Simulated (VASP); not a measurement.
# TiAl16Cl4 in VASP: a series of runs

The runs below take TiAl16Cl4 through single point, with PBE+D3(BJ).

Program: VASP 6.6.1. These are calculated values, not measurements. Logs are shortened: lines on timing, memory, paths and dates and some standing lists are left out, and cuts for length are marked.

### 1 The cell of the first run

The cell holds a slab with vacuum, 21 atoms: a = 5.632 Å, b = 5.632 Å, c = 27.900 Å, α = 90.00°, β = 90.00°, γ = 90.00°.

### 2 Single point, PBE+D3(BJ)

Input file INCAR:

```
SYSTEM = TiAl16Cl4
  ALGO = Normal
  DIPOL = 0.5 0.5 0.477
  EDIFF = 1E-6
  ENCUT = 400
  GGA = PE
  GGA_COMPAT = .FALSE.
  IDIPOL = 3
  ISIF = 2
  ISMEAR = 0
  IVDW = 12
  LASPH = .TRUE.
  LCHARG = .FALSE.
  LDIPOL = .TRUE.
  LREAL = .FALSE.
  LWAVE = .FALSE.
  NBANDS = 60
  NELM = 120
  NELMDL = -8
  PREC = Accurate
  SIGMA = 0.1
```

Input file KPOINTS:

```
k-points
0
G
  5 5 1
  0 0 0
```

Input file POSCAR:

```
TiAl16Cl4
1.0
    5.6324246406      0.0000000000      0.0000000000
    0.0000000000      5.6324246406      0.0000000000
    0.0000000000      0.0000000000     27.8996923993
Al Cl Ti
16 4 1
Direct
    0.2500000000      0.2500000000      0.3046628571
    0.2500000000      0.7500000000      0.3046628571
    0.7500000000      0.2500000000      0.3046628571
    0.7500000000      0.7500000000      0.3046628571
    0.5000000000      0.5000000000      0.3760386559
    0.5000000000      0.0000000000      0.3760386559
    0.0000000000      0.5000000000      0.3760386559
    0.0000000000      0.0000000000      0.3760386559
    0.7501031805      0.7501775519      0.4503377837
    0.7504807501      0.2500634500      0.4505985576
    0.2507127995      0.7499653265      0.4503622634
    0.2502409825      0.2501855545      0.4506347387
    0.0018715607     -0.0006184950      0.5247626147
   -0.0006462306      0.5016218450      0.5246436067
    0.5061874531     -0.0007216730      0.5242409608
    0.4954606429      0.5008852081      0.5243685661
   -0.2150925285      0.4785317256      0.6343733261
    0.2330727748      0.4716415711      0.7256111782
   -0.2317475510      0.0240537909      0.7257759781
    0.2072809731      0.0247576258      0.6330787700
   -0.0020603927      0.2502645014      0.6821344975
```

Potentials or basis: VASP PAW PBE potentials, release 64 (Al, Cl, Ti_sv).

Run with:

```bash
cat potpaw_PBE.64/Al/POTCAR potpaw_PBE.64/Cl/POTCAR potpaw_PBE.64/Ti_sv/POTCAR > POTCAR
mpirun -np 1 vasp_std > vasp.out
```

OUTCAR:

```text
SYSTEM = TiAl16Cl4
   EDIFF = 1E-6
   ENCUT = 400
   GGA = PE
   ISIF = 2
   ISMEAR = 0
   IVDW = 12
   LASPH = .TRUE.
   LREAL = .FALSE.
   NELM = 120
   NELMDL = -8
   PREC = Accurate
 IVDW          = 12

 ion  position               nearest neighbor table
   1  0.250  0.250  0.305-   2 2.82   3 2.82   2 2.82   3 2.82   7 2.82   8 2.82   5 2.82   6 2.82

   2  0.250  0.750  0.305-   1 2.82   4 2.82   1 2.82   4 2.82   7 2.82   8 2.82   5 2.82   6 2.82

   3  0.750  0.250  0.305-   1 2.82   4 2.82   4 2.82   1 2.82   7 2.82   8 2.82   5 2.82   6 2.82

   4  0.750  0.750  0.305-   2 2.82   3 2.82   3 2.82   2 2.82   7 2.82   8 2.82   5 2.82   6 2.82

   5  0.500  0.500  0.376-   6 2.82   7 2.82   6 2.82   7 2.82   1 2.82   2 2.82   3 2.82   4 2.82
                            11 2.87   9 2.88  12 2.88  10 2.88
   6  0.500  0.000  0.376-   5 2.82   8 2.82   5 2.82   8 2.82   1 2.82   2 2.82   3 2.82   4 2.82
                            11 2.87   9 2.87  12 2.88  10 2.88
   7  0.000  0.500  0.376-   5 2.82   8 2.82   8 2.82   5 2.82   1 2.82   2 2.82   3 2.82   4 2.82
                             9 2.87  11 2.88  10 2.88  12 2.88
   8  0.000  0.000  0.376-   6 2.82   7 2.82   7 2.82   6 2.82   1 2.82   2 2.82   3 2.82   4 2.82
                             9 2.87  11 2.88  10 2.88  12 2.88
   9  0.750  0.750  0.450-  11 2.81  10 2.82  10 2.82  11 2.82  15 2.85  14 2.87   8 2.87   6 2.87
                             7 2.87   5 2.88  13 2.88  16 2.88
  10  0.750  0.250  0.451-  12 2.81   9 2.82   9 2.82  12 2.82  15 2.85  14 2.87  13 2.88   7 2.88
                             8 2.88  16 2.88   5 2.88   6 2.88
  11  0.251  0.750  0.450-   9 2.81  12 2.81  12 2.82   9 2.82  16 2.85  13 2.87   5 2.87   6 2.87
                            14 2.87   7 2.88   8 2.88  15 2.88
  12  0.250  0.250  0.451-  10 2.81  11 2.81  11 2.82  10 2.82  16 2.85  13 2.87  14 2.88   5 2.88
                            15 2.88   6 2.88   7 2.88   8 2.88
  13  0.002  0.999  0.525-  15 2.79  14 2.80  14 2.83  15 2.84  12 2.87  11 2.87  10 2.88   9 2.88

  14  0.999  0.502  0.525-  16 2.79  13 2.80  13 2.83  16 2.84   9 2.87  10 2.87  11 2.87  12 2.88

  15  0.506  0.999  0.524-  13 2.79  16 2.81  16 2.83  13 2.84   9 2.85  10 2.85  11 2.88  12 2.88

  16  0.495  0.501  0.524-  14 2.79  15 2.81  15 2.83  14 2.84  11 2.85  12 2.85   9 2.88  10 2.88

  17  0.785  0.479  0.634-  21 2.21
  18  0.233  0.472  0.726-  21 2.19
  19  0.768  0.024  0.726-  21 2.19
  20  0.207  0.025  0.633-  21 2.21
  21  0.998  0.250  0.682-  19 2.19  18 2.19  17 2.21  20 2.21

  LATTYP: Found a simple tetragonal cell.
 ALAT       =     5.6324246406
 C/A-ratio  =     4.9534071345

  Lattice vectors:

 A1 = (   5.6324246406,   0.0000000000,   0.0000000000)
 A2 = (   0.0000000000,   5.6324246406,   0.0000000000)
 A3 = (   0.0000000000,   0.0000000000,  27.8996923993)

Analysis of symmetry for initial positions (statically):
=====================================================================
 Subroutine PRICEL returns:
 Original cell was already a primitive cell.

 Routine SETGRP: Setting up the symmetry group for a
 simple tetragonal supercell.

 Subroutine GETGRP returns: Found  1 space group operations
 (whereof  1 operations were pure point group operations)
 out of a pool of 16 trial point group operations.

The static configuration has the point symmetry C_1 .

Analysis of symmetry for dynamics (positions and initial velocities):
=====================================================================
 Subroutine PRICEL returns:
 Original cell was already a primitive cell.

 Routine SETGRP: Setting up the symmetry group for a
 simple tetragonal supercell.

 Subroutine GETGRP returns: Found  1 space group operations
 (whereof  1 operations were pure point group operations)
 out of a pool of 16 trial point group operations.

The dynamic configuration has the point symmetry C_1 .

 Subroutine INISYM returns: Found  1 space group operations
 (whereof  1 operations are pure point group operations),
 and found     1 'primitive' translations

----------------------------------------------------------------------------------------

                                     Primitive cell

  volume of cell :     885.0956

  direct lattice vectors                    reciprocal lattice vectors
     5.632424641  0.000000000  0.000000000     0.177543432  0.000000000  0.000000000
     0.000000000  5.632424641  0.000000000     0.000000000  0.177543432  0.000000000
     0.000000000  0.000000000 27.899692399     0.000000000  0.000000000  0.035842689

  length of vectors
     5.632424641  5.632424641 27.899692399     0.177543432  0.177543432  0.035842689

  position of ions in fractional coordinates (direct lattice)
     0.250000000  0.250000000  0.304662857
     0.250000000  0.750000000  0.304662857
     0.750000000  0.250000000  0.304662857
     0.750000000  0.750000000  0.304662857
     0.500000000  0.500000000  0.376038656
     0.500000000  0.000000000  0.376038656
[... 13 lines left out ...]
     0.207280973  0.024757626  0.633078770
     0.997939607  0.250264501  0.682134498

  ion indices of the primitive-cell ions
   primitive index   ion index
                 1           1
                 2           2
                 3           3
                 4           4
                 5           5
                 6           6
[... 13 lines left out ...]
                20          20
                21          21

----------------------------------------------------------------------------------------

 KPOINTS: k-points

Automatic generation of k-mesh.
 Grid dimensions read from file:
 generate k-points for:    5    5    1

 Generating k-lattice:

  Cartesian coordinates                     Fractional coordinates (reciprocal lattice)
     0.035508686  0.000000000  0.000000000     0.200000000  0.000000000  0.000000000
     0.000000000  0.035508686  0.000000000     0.000000000  0.200000000  0.000000000
     0.000000000  0.000000000  0.035842689     0.000000000  0.000000000  1.000000000

  Length of vectors
     0.035508686  0.035508686  0.035842689

  Shift w.r.t. Gamma in fractional coordinates (k-lattice)
     0.000000000  0.000000000  0.000000000

 Subroutine IBZKPT returns following result:
 ===========================================

 Found     13 irreducible k-points:

 Following reciprocal coordinates:
            Coordinates               Weight
  0.000000  0.000000  0.000000      1.000000
  0.200000  0.000000  0.000000      2.000000
  0.000000  0.200000  0.000000      2.000000
  0.400000  0.000000  0.000000      2.000000
  0.000000  0.400000  0.000000      2.000000
  0.200000  0.200000  0.000000      2.000000
 -0.200000  0.200000  0.000000      2.000000
  0.400000  0.200000  0.000000      2.000000
 -0.200000  0.400000  0.000000      2.000000
 -0.400000  0.200000  0.000000      2.000000
  0.200000  0.400000  0.000000      2.000000
  0.400000  0.400000  0.000000      2.000000
 -0.400000  0.400000  0.000000      2.000000
   k-points           NKPTS =     13   k-points in BZ     NKDIM =     13   number of bands    NBANDS=     60
   number of dos      NEDOS =    301   number of ions     NIONS =     21
   total plane-waves  NPLWV = 307200
   dimension x,y,z NGX =    40 NGY =   40 NGZ =  192
   dimension x,y,z NGXF=    80 NGYF=   80 NGZF=  384
   ions per type =              16   4   1
   NGX,Y,Z   is equivalent  to a cutoff of  11.81, 11.81, 11.44 a.u.
   NGXF,Y,Z  is equivalent  to a cutoff of  23.61, 23.61, 22.88 a.u.
 SYSTEM =  TiAl16Cl4
   PREC   = accura    normal or accurate (medium, high low for compatibility)
   ISTART =      0    job   : 0-new  1-cont  2-samecut
   ICHARG =      2    charge: 1-file 2-atom 10-const
   ISPIN  =      1    spin polarized calculation?
   LNONCOLLINEAR =      F non collinear calculations
   LSORBIT =      F    spin-orbit coupling
   LASPH  =      T    aspherical Exc in radial PAW
   ENCUT  =  400.0 eV  29.40 Ry    5.42 a.u.   9.19  9.19 45.50*2*pi/ulx,y,z
   NELM   =    120;   NELMIN=  2; NELMDL= -8     # of ELM steps
   EDIFF  = 0.1E-05   stopping-criterion for ELM
   LREAL  =      F    real-space projection
   EDIFFG = 0.1E-04   stopping-criterion for IOM
   NSW    =      0    number of steps for IOM
   IBRION =     -1    ionic relax: 0-MD 1-quasi-New 2-CG
   NFREE  =      0    steps in history (QN), initial steepest desc. (CG)
   ISIF   =      2    stress and relaxation
   ISYM   =      2    0-nonsym 1-usesym 2-fastsym
   POTIM  = 0.5000    time-step for ionic-motion
   TEBEG  =    0.0;   TEEND  =   0.0 temperature during run
   PSTRESS=    0.0 pullay stress
   NELECT =      88.0000    total number of electrons
   NUPDOWN=      -1.0000    fix difference up-down
   EMIN   =  10.00;   EMAX   =-10.00  energy-range for DOS
   EFERMI =   0.00;   METHOD = LEGACY
   ISMEAR =     0;   SIGMA  =   0.10  broadening in eV -4-tet -1-fermi 0-gaus
   EFERMI_NEDOS =   21; number of points for ismear=-14 and -15
   IALGO  =     38    algorithm
   IMIX   =      4    mixing-type and parameters
     AMIX     =   0.40;   BMIX     =  1.00
     AMIX_MAG =   1.60;   BMIX_MAG =  1.00
  volume/ion in A,a.u.               =      42.15       284.42
  Fermi-wavevector in a.u.,A,eV,Ry     =   0.758413  1.433192  7.825935  0.575190
  Thomas-Fermi vector in A             =   1.856978
   LORBIT       =      0    0 simple, 1 ext, 2 COOP (PROOUT), +10 PAW based schemes
   GGA     = PE    functional components
   LHFCALC =     F    Hartree Fock is set to
   AEXX    =    0.0000 exact exchange contribution
   IVDW    =    12    specifies the selected vdW correction
   LEPSILON=     F    determine dielectric tensor
   LRPA    =     F    only Hartree local field effects (RPA)
 non-spin polarized calculation
 Gauss-broadening in eV      SIGMA  =   0.10
  energy-cutoff  :      400.00
  volume of cell :      885.10
 maximum number of plane-waves:     16112
 NGX is ok and might be reduce to    40

 dipolmoment           0.000000      0.000000     -0.023461 electrons x Angstroem

 number of electron      87.9999999 magnetization

 dipolmoment           0.000000      0.000000      0.094040 electrons x Angstroem

 Free energy of the ion-electron system (eV)
  ---------------------------------------------------
  ext. energy  EPLUGINS =         0.00000000
  ---------------------------------------------------
  free energy    TOTEN  =       -79.28918319 eV

  energy without entropy =      -79.23102041  energy(sigma->0) =      -79.26010180

 E-fermi :   0.3141     XC(G=0):  -4.9882

 val. band max:        0.2950696511   @ k =   0.0000   0.0000   0.0000
 cond. band min:       0.3908491521   @ k =   0.0000   0.2000   0.0000
 fundamental gap:      0.0957795010
 Fermi energy:         0.3140904855

 k-point     1 :       0.0000    0.0000    0.0000
  band No.  band energies     occupation
      1     -58.5875      2.00000
      2     -34.9073      2.00000
      3     -34.8513      2.00000
      4     -34.8378      2.00000
      5     -16.0252      2.00000
      6     -15.7224      2.00000
[... 756 lines left out ...]
     55       2.2357      0.00000
     56       2.3373      0.00000
 [bands above 56 left out]

------------------------ aborting loop because EDIFF is reached ----------------------------------------

 vacuum level on the upper side and lower side of the slab       (xc-potential included)         0.247        -0.275

 Edisp (eV)   -4.85781

 E8    (eV) :    -2.1746

  FORCE on cell =-STRESS in cart. coord.  units (eV):
  Direction    XX          YY          ZZ          XY          YZ          ZX
  --------------------------------------------------------------------------------------
  -------------------------------------------------------------------------------------
  Total      -8.52024    -8.95433     1.75298     0.05766    -0.01078    -0.04298
  in kB     -15.42311   -16.20889     3.17320     0.10437    -0.01952    -0.07780
  external pressure =       -9.49 kB  Pullay stress =        0.00 kB

 VOLUME and BASIS-vectors are now :
 -----------------------------------------------------------------------------
  energy-cutoff  :      400.00
  volume of cell :      885.10
      direct lattice vectors                 reciprocal lattice vectors
     5.632424641  0.000000000  0.000000000     0.177543432  0.000000000  0.000000000
     0.000000000  5.632424641  0.000000000     0.000000000  0.177543432  0.000000000
     0.000000000  0.000000000 27.899692399     0.000000000  0.000000000  0.035842689

 POSITION                                       TOTAL-FORCE (eV/Angst)
 -----------------------------------------------------------------------------------
      1.40811      1.40811      8.50000        -0.011598      0.024034     -0.244921
      1.40811      4.22432      8.50000         0.012625     -0.022398     -0.251877
      4.22432      1.40811      8.50000         0.012405     -0.023892     -0.245629
      4.22432      4.22432      8.50000        -0.012613      0.022815     -0.250020
      2.81621      2.81621     10.49136        -0.003771      0.000420      0.249093
      2.81621      0.00000     10.49136         0.005836      0.000633      0.247771
[... 13 lines left out ...]
      1.16749      0.13945     17.66270         0.003524      0.003186      0.003600
      5.62082      1.40960     19.03134         0.010627     -0.013455      0.009527
 -----------------------------------------------------------------------------------
    total drift:                               -0.001089     -0.000107     -0.000549

  FREE ENERGIE OF THE ION-ELECTRON SYSTEM (eV)
  ---------------------------------------------------
  free  energy   TOTEN  =       -84.1469978425 eV

  energy  without entropy=      -84.0888350629  energy(sigma->0) =      -84.11791645

 vacuum level on the upper side and lower side of the slab         5.170         4.637
```

It took 48 min on 1 thread of Oxide Virtual Turin-like, shared host; peak memory 0.86 GiB.

What came out:

| Item | Value |
| --- | --- |
| Free energy | -84.1470 eV |
| Largest force | 0.253 eV/Å |
| Band gap on the k mesh | zero (bands 44 and 45 overlap by 0.76 eV) |
| Dispersion energy per atom | -0.231 eV |

Forces on the atoms (eV/Å):
```
Al  -0.012  0.024 -0.245
Al   0.013 -0.022 -0.252
Al   0.012 -0.024 -0.246
Al  -0.013  0.023 -0.250
Al  -0.004  0.000  0.249
Al   0.006  0.001  0.248
Al   0.016 -0.004  0.247
Al  -0.013  0.004  0.250
Al   0.001  0.000 -0.001
Al   0.002  0.000 -0.001
Al   0.000  0.001 -0.001
Al  -0.002  0.000 -0.001
Al   0.001  0.003  0.002
Al   0.000 -0.004  0.003
Al   0.007 -0.003 -0.001
Al  -0.011  0.003 -0.005
Cl  -0.008 -0.001 -0.008
Cl   0.002 -0.002 -0.002
Cl  -0.012  0.011 -0.001
Cl   0.004  0.003  0.004
Ti   0.011 -0.013  0.010
```

(Continued in part 2 of 2.)

The gap in the log of VASP goes by the Fermi energy; the results here count the filled bands.